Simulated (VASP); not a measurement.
# Mg3Sn2N2 (Immm) in VASP: relaxation of cell and atoms with PBE

Aim: the relaxation of cell and atoms of Mg3Sn2N2 with PBE.

Program: VASP 6.6.1. These are calculated values, not measurements. Logs are shortened: lines on timing, memory, paths and dates and some standing lists are left out, and cuts for length are marked.

## 1. The cell of the first run

It takes space group Immm (No. 71, orthorhombic). The conventional cell has a = 4.674 Å, b = 6.240 Å, c = 8.483 Å, α = 90.00°, β = 90.00°, γ = 90.00°. Mg (site symmetry mm2) has 1 Mg at 1.79 Å within 2.4 Å. Within 3.2 Å of Mg (site symmetry mmm) lie 4 Sn at 2.34 to 3.12 Å. Sn (site symmetry mmm) has 2 N at 1.81 Å within 2.4 Å. Within 3.1 Å of Sn (site symmetry mmm) lie 2 Mg at 2.34 Å and 2 N at 2.43 Å. Within 2.6 Å of N (site symmetry mm2) lie 2 Sn at 1.81 to 2.43 Å and 2 Mg at 2.51 Å.

The cell was generated, and may not be a known phase.

## 2. Relaxation of cell and atoms, PBE

Contents of INCAR:

```
PREC = Accurate
ENCUT = 600
EDIFF = 1E-6
ISMEAR = 0
SIGMA = 0.2
LREAL = False
LASPH = True
NELM = 100
ALGO = Normal
ISIF = 3
LWAVE = False
LCHARG = False
GGA = PE
IBRION = 2
NSW = 36
EDIFFG = -0.08
```

Contents of KPOINTS:

```
Automatic mesh
0
Gamma
  4 4 4
```

Contents of POSCAR:

```
Mg3Sn2N2
1.0
   -2.3371826200      3.1199005700      4.2414692300
    2.3371826200     -3.1199005700      4.2414692300
    2.3371826200      3.1199005700     -4.2414692300
Mg Sn N
3 2 2
Direct
    0.1055797700      0.1055797700      0.0000000000
    0.8944202300      0.8944202300      0.0000000000
    0.5000000000      0.5000000000      0.0000000000
    0.0000000000      0.5000000000      0.5000000000
    0.5000000000      0.0000000000      0.5000000000
    0.7862581400      0.2862581400      0.5000000000
    0.2137418600      0.7137418600      0.5000000000
```

Potentials or basis: VASP PAW PBE potentials, release 64 (Mg, Sn_d, N).

Launch:

```
> cat potpaw_PBE.64/Mg/POTCAR potpaw_PBE.64/Sn_d/POTCAR potpaw_PBE.64/N/POTCAR > POTCAR
> mpirun -np 1 vasp_std > vasp.out
```

OUTCAR:

```text
PREC = Accurate
   ENCUT = 600
   EDIFF = 1E-6
   ISMEAR = 0
   LREAL = False
   LASPH = True
   NELM = 100
   ISIF = 3
   GGA = PE
   IBRION = 2
   NSW = 36
   EDIFFG = -0.08

 ion  position               nearest neighbor table
   1  0.106  0.106  0.000-   2 1.79   4 2.50   4 2.50   7 2.51   7 2.51   5 3.25   5 3.25   3 3.35

   2  0.894  0.894  0.000-   1 1.79   4 2.50   4 2.50   6 2.51   6 2.51   5 3.25   5 3.25   3 3.35

   3  0.500  0.500  0.000-   5 2.34   5 2.34   4 3.12   4 3.12   1 3.35   2 3.35
   4  0.000  0.500  0.500-   6 1.81   7 1.81   1 2.50   2 2.50   1 2.50   2 2.50   3 3.12   3 3.12

   5  0.500  0.000  0.500-   3 2.34   3 2.34   7 2.43   6 2.43   1 3.25   1 3.25   2 3.25   2 3.25

   6  0.786  0.286  0.500-   4 1.81   5 2.43   2 2.51   2 2.51
   7  0.214  0.714  0.500-   4 1.81   5 2.43   1 2.51   1 2.51

 -----------------------------------------------------------------------------
|                                                                             |
|           W    W    AA    RRRRR   N    N  II  N    N   GGGG   !!!           |
|           W    W   A  A   R    R  NN   N  II  NN   N  G    G  !!!           |
|           W    W  A    A  R    R  N N  N  II  N N  N  G       !!!           |
|           W WW W  AAAAAA  RRRRR   N  N N  II  N  N N  G  GGG   !            |
|           WW  WW  A    A  R   R   N   NN  II  N   NN  G    G                |
|           W    W  A    A  R    R  N    N  II  N    N   GGGG   !!!           |
|                                                                             |
|     The distance between some ions is very small. Please check the          |
|     nearest-neighbor list in the OUTCAR file.                               |
|     I HOPE YOU KNOW WHAT YOU ARE DOING!                                     |
|                                                                             |
 -----------------------------------------------------------------------------

  LATTYP: Found a body centered orthorhombic cell.
 ALAT       =     4.6743652400
 B/A-ratio  =     1.3348980706
 C/A-ratio  =     1.8147786971

  Lattice vectors:

 A1 = (  -2.3371826200,   3.1199005700,   4.2414692300)
 A2 = (   2.3371826200,  -3.1199005700,   4.2414692300)
 A3 = (   2.3371826200,   3.1199005700,  -4.2414692300)

Analysis of symmetry for initial positions (statically):
=====================================================================
 Subroutine PRICEL returns:
 Original cell was already a primitive cell.

 Routine SETGRP: Setting up the symmetry group for a
 body centered orthorhombic supercell.

 Subroutine GETGRP returns: Found  8 space group operations
 (whereof  8 operations were pure point group operations)
 out of a pool of  8 trial point group operations.

The static configuration has the point symmetry D_2h.

Analysis of symmetry for dynamics (positions and initial velocities):
=====================================================================
 Subroutine PRICEL returns:
 Original cell was already a primitive cell.

 Routine SETGRP: Setting up the symmetry group for a
 body centered orthorhombic supercell.

 Subroutine GETGRP returns: Found  8 space group operations
 (whereof  8 operations were pure point group operations)
 out of a pool of  8 trial point group operations.

The dynamic configuration has the point symmetry D_2h.

 Subroutine INISYM returns: Found  8 space group operations
 (whereof  8 operations are pure point group operations),
 and found     1 'primitive' translations

----------------------------------------------------------------------------------------

                                     Primitive cell

  volume of cell :     123.7114

  direct lattice vectors                    reciprocal lattice vectors
    -2.337182620  3.119900570  4.241469230     0.000000000  0.160261518  0.117883680
     2.337182620 -3.119900570  4.241469230     0.213932791  0.000000000  0.117883680
     2.337182620  3.119900570 -4.241469230     0.213932791  0.160261518  0.000000000

  length of vectors
     5.760751982  5.760751982  5.760751982     0.198948023  0.244261747  0.267303185

  position of ions in fractional coordinates (direct lattice)
     0.105579770  0.105579770  0.000000000
     0.894420230  0.894420230  0.000000000
     0.500000000  0.500000000  0.000000000
     0.000000000  0.500000000  0.500000000
     0.500000000  0.000000000  0.500000000
     0.786258140  0.286258140  0.500000000
     0.213741860  0.713741860  0.500000000

  ion indices of the primitive-cell ions
   primitive index   ion index
                 1           1
                 2           2
                 3           3
                 4           4
                 5           5
                 6           6
                 7           7

----------------------------------------------------------------------------------------

 KPOINTS: Automatic mesh

Automatic generation of k-mesh.
 Grid dimensions read from file:
 generate k-points for:    4    4    4

 Generating k-lattice:

  Cartesian coordinates                     Fractional coordinates (reciprocal lattice)
     0.000000000  0.040065379  0.029470920     0.250000000 -0.000000000  0.000000000
     0.053483198  0.000000000  0.029470920    -0.000000000  0.250000000  0.000000000
     0.053483198  0.040065379  0.000000000     0.000000000  0.000000000  0.250000000

  Length of vectors
     0.049737006  0.061065437  0.066825796

  Shift w.r.t. Gamma in fractional coordinates (k-lattice)
     0.000000000  0.000000000  0.000000000

 Subroutine IBZKPT returns following result:
 ===========================================

 Found     18 irreducible k-points:

 Following reciprocal coordinates:
            Coordinates               Weight
  0.000000  0.000000  0.000000      1.000000
  0.250000  0.000000  0.000000      4.000000
  0.500000  0.000000  0.000000      2.000000
  0.000000  0.250000  0.000000      4.000000
  0.250000  0.250000 -0.000000      8.000000
  0.500000  0.250000 -0.000000      8.000000
[... 10 lines left out ...]
 -0.250000 -0.250000  0.250000      2.000000
  0.500000  0.500000  0.500000      1.000000
   k-points           NKPTS =     18   k-points in BZ     NKDIM =     18   number of bands    NBANDS=     26
   number of dos      NEDOS =    301   number of ions     NIONS =      7
   total plane-waves  NPLWV = 110592
   dimension x,y,z NGX =    48 NGY =   48 NGZ =   48
   dimension x,y,z NGXF=    96 NGYF=   96 NGZF=   96
   ions per type =               3   2   2
   NGX,Y,Z   is equivalent  to a cutoff of  13.85, 13.85, 13.85 a.u.
   NGXF,Y,Z  is equivalent  to a cutoff of  27.70, 27.70, 27.70 a.u.
 SYSTEM =  unknown system
   PREC   = accura    normal or accurate (medium, high low for compatibility)
   ISTART =      0    job   : 0-new  1-cont  2-samecut
   ICHARG =      2    charge: 1-file 2-atom 10-const
   ISPIN  =      1    spin polarized calculation?
   LNONCOLLINEAR =      F non collinear calculations
   LSORBIT =      F    spin-orbit coupling
   LASPH  =      T    aspherical Exc in radial PAW
   ENCUT  =  600.0 eV  44.10 Ry    6.64 a.u.  11.51 11.51 11.51*2*pi/ulx,y,z
   NELM   =    100;   NELMIN=  2; NELMDL= -5     # of ELM steps
   EDIFF  = 0.1E-05   stopping-criterion for ELM
   LREAL  =      F    real-space projection
   EDIFFG = -.8E-01   stopping-criterion for IOM
   NSW    =     36    number of steps for IOM
   IBRION =      2    ionic relax: 0-MD 1-quasi-New 2-CG
   NFREE  =      1    steps in history (QN), initial steepest desc. (CG)
   ISIF   =      3    stress and relaxation
   ISYM   =      2    0-nonsym 1-usesym 2-fastsym
   POTIM  = 0.5000    time-step for ionic-motion
   TEBEG  =    0.0;   TEEND  =   0.0 temperature during run
   PSTRESS=    0.0 pullay stress
   NELECT =      44.0000    total number of electrons
   NUPDOWN=      -1.0000    fix difference up-down
   EMIN   =  10.00;   EMAX   =-10.00  energy-range for DOS
   EFERMI =   0.00;   METHOD = LEGACY
   ISMEAR =     0;   SIGMA  =   0.20  broadening in eV -4-tet -1-fermi 0-gaus
   EFERMI_NEDOS =   21; number of points for ismear=-14 and -15
   IALGO  =     38    algorithm
   IMIX   =      4    mixing-type and parameters
     AMIX     =   0.40;   BMIX     =  1.00
     AMIX_MAG =   1.60;   BMIX_MAG =  1.00
  volume/ion in A,a.u.               =      17.67       119.26
  Fermi-wavevector in a.u.,A,eV,Ry     =   1.159905  2.191903 18.305006  1.345380
  Thomas-Fermi vector in A             =   2.296493
   LORBIT       =      0    0 simple, 1 ext, 2 COOP (PROOUT), +10 PAW based schemes
   GGA     = PE    functional components
   LHFCALC =     F    Hartree Fock is set to
   AEXX    =    0.0000 exact exchange contribution
   IVDW    =     0    specifies the selected vdW correction
   LEPSILON=     F    determine dielectric tensor
   LRPA    =     F    only Hartree local field effects (RPA)
 conjugate gradient relaxation of ions
 non-spin polarized calculation
 Gauss-broadening in eV      SIGMA  =   0.20
  energy-cutoff  :      600.00
  volume of cell :      123.71
 maximum number of plane-waves:      4157
 NGX is ok and might be reduce to    48

--------------------------------------- Ionic step        1  -------------------------------------------

 number of electron      43.9999995 magnetization

 Free energy of the ion-electron system (eV)
  ---------------------------------------------------
  ext. energy  EPLUGINS =         0.00000000
  ---------------------------------------------------
  free energy    TOTEN  =       -15.74700572 eV

  energy without entropy =      -15.68776955  energy(sigma->0) =      -15.71738764

------------------------ aborting loop because EDIFF is reached ----------------------------------------

  FORCE on cell =-STRESS in cart. coord.  units (eV):
  Direction    XX          YY          ZZ          XY          YZ          ZX
  --------------------------------------------------------------------------------------
  -------------------------------------------------------------------------------------
  Total       31.0567315     -0.6740570     45.1930442     -0.0000000      0.0000000      0.0000000
  in kB      402.2134754     -8.7296631    585.2918338     -0.0000000      0.0000000      0.0000000
  external PRESSURE =     326.2585487 kB  Pullay stress =       0.0000000 kB
[... 104 lines left out ...]
  FREE ENERGIE OF THE ION-ELECTRON SYSTEM (eV)
  ---------------------------------------------------
  free  energy   TOTEN  =       -23.6453978719 eV

  energy  without entropy=      -23.5896476651  energy(sigma->0) =      -23.61752277

 E-fermi :   4.4596     XC(G=0):  -9.3032

 val. band max:        4.4149568015   @ k =   0.5000   0.5000   0.5000
 cond. band min:       4.5178324632   @ k =  -0.2500   0.2500   0.0000
 fundamental gap:      0.1028756617
 Fermi energy:         4.4595869054

 k-point     1 :       0.0000    0.0000    0.0000
  band No.  band energies     occupation
      1     -17.1508      2.00000
      2     -17.1060      2.00000
      3     -17.0621      2.00000
      4     -16.9677      2.00000
      5     -16.9512      2.00000
      6     -16.8254      2.00000
[... 511 lines left out ...]
     25       5.1618      0.00000
     26       6.1507      0.00000

[... ionic steps 4 to 14 ...]

--------------------------------------- Ionic step       15  -------------------------------------------

 number of electron      44.0000010 magnetization

------------------------ aborting loop because EDIFF is reached ----------------------------------------

  FORCE on cell =-STRESS in cart. coord.  units (eV):
  Direction    XX          YY          ZZ          XY          YZ          ZX
  --------------------------------------------------------------------------------------
  -------------------------------------------------------------------------------------
  Total        0.4401144     -0.1214966      0.2659143     -0.0000000      0.0000000      0.0000000
  in kB        5.6318704     -1.5547165      3.4027392     -0.0000000      0.0000000      0.0000000
  external PRESSURE =       2.4932977 kB  Pullay stress =       0.0000000 kB
[... 67 lines left out ...]
  energy  without entropy=      -25.2974324413  energy(sigma->0) =      -25.32605426

--------------------------------------- Ionic step       17  -------------------------------------------

 number of electron      44.0000013 magnetization

 Free energy of the ion-electron system (eV)
  ---------------------------------------------------
  ext. energy  EPLUGINS =         0.00000000
  ---------------------------------------------------
  free energy    TOTEN  =       -25.36254673 eV

  energy without entropy =      -25.30409244  energy(sigma->0) =      -25.33331958

 E-fermi :   5.6329     XC(G=0):  -9.9020

 val. band max:        5.6255234202   @ k =   0.5000   0.0000   0.0000
 cond. band min:       5.6644179956   @ k =   0.5000   0.5000   0.2500
 fundamental gap:      0.0388945754
 Fermi energy:         5.6328522143

 k-point     1 :       0.0000    0.0000    0.0000
  band No.  band energies     occupation
      1     -16.0293      2.00000
      2     -15.9747      2.00000
      3     -15.9627      2.00000
      4     -15.8638      2.00000
      5     -15.8577      2.00000
      6     -15.8571      2.00000
[... 545 lines left out ...]
  FREE ENERGIE OF THE ION-ELECTRON SYSTEM (eV)
  ---------------------------------------------------
  free  energy   TOTEN  =       -25.3625467251 eV

  energy  without entropy=      -25.3040924434  energy(sigma->0) =      -25.33331958

 reached required accuracy - stopping structural energy minimisation
```

Run time: 13 min. Hardware: 1 thread of Intel Xeon Platinum 8488C (Sapphire Rapids), shared host; peak memory 0.39 GiB.

Results:

| Property | Result |
| --- | --- |
| Free energy | -25.3625 eV |
| Relaxed volume | 18.00 Å³/atom |
| Relaxed cell | a = 6.074 Å, b = 6.074 Å, c = 6.074 Å, α = 130.76°, β = 130.59°, γ = 72.32° |
| Space group after relaxing (to 0.1 Å) | I4/mmm (No. 139) |
| Energy gained by relaxing | 1373.6 meV/atom |
| Ionic steps | 17 |
| Pressure after relaxing | -0.1 GPa |
| Largest force after relaxing | 0.029 eV/Å |
| Band gap on the k mesh | zero (bands 22 and 23 overlap by 1.00 eV) |

Forces on the atoms (eV/Å):
```
Mg   0.000  0.000  0.029
Mg   0.000  0.000 -0.029
Mg   0.000  0.000  0.000
Sn   0.000  0.000  0.000
Sn   0.000  0.000  0.000
N    0.000  0.000 -0.011
N    0.000  0.000  0.011
```

Step by step:
| step | energy change (eV) | largest force (eV/Å) | pressure (GPa) | volume (Å³) |
| --- | --- | --- | --- | --- |
| 1 | 0.0000 | 13.2473 | 32.63 | 123.71 |
| 2 | -5.6645 | 0.4198 | -11.63 | 196.05 |
| 3 | -7.8984 | 1.2000 | -5.95 | 158.12 |
| 4 | -7.9258 | 1.3038 | -5.35 | 156.52 |
| 5 | -7.9431 | 1.5745 | -3.90 | 153.04 |
| 6 | -8.4401 | 1.2467 | -2.02 | 143.68 |
| 7 | -8.6907 | 0.9061 | 2.25 | 132.26 |
| 8 | -9.0268 | 0.7911 | 1.25 | 129.95 |
| 9 | -9.3667 | 0.6442 | 1.62 | 124.75 |
| 10 | -9.3677 | 0.6275 | 2.04 | 123.88 |
| 11 | -9.5312 | 0.2551 | -0.92 | 127.76 |
| 12 | -9.5424 | 0.3180 | -1.71 | 129.17 |
| 13 | -9.5858 | 0.3095 | -0.28 | 126.19 |
| 14 | -9.5893 | 0.3049 | 0.29 | 125.14 |
| 15 | -9.6020 | 0.1871 | 0.25 | 125.21 |
| 16 | -9.6077 | 0.0398 | 0.23 | 125.28 |
| 17 | -9.6155 | 0.0292 | -0.14 | 126.01 |

Final structure:
```
Mg Sn N
1.0
    -2.53038    2.53852    4.90420
     2.53038   -2.53852    4.90420
     2.53038    2.53852   -4.90420
Mg Sn N
3 2 2
Cartesian
  0.0000 0.0000 2.0349
  0.0000 0.0000 7.7735
  0.0000 0.0000 4.9042
  2.5304 0.0000 0.0000
  0.0000 2.5385 0.0000
  0.0000 2.5385 2.4585
  2.5304 0.0000 2.4457
```

Caveat: the k points lie up to 0.35 Å⁻¹ apart in the final cell, too coarse for converged energies and pressures of a metal; spin-orbit coupling is left out, which moves the levels of the heavy elements.

The gap in the log of VASP goes by the Fermi energy; the results here count the filled bands.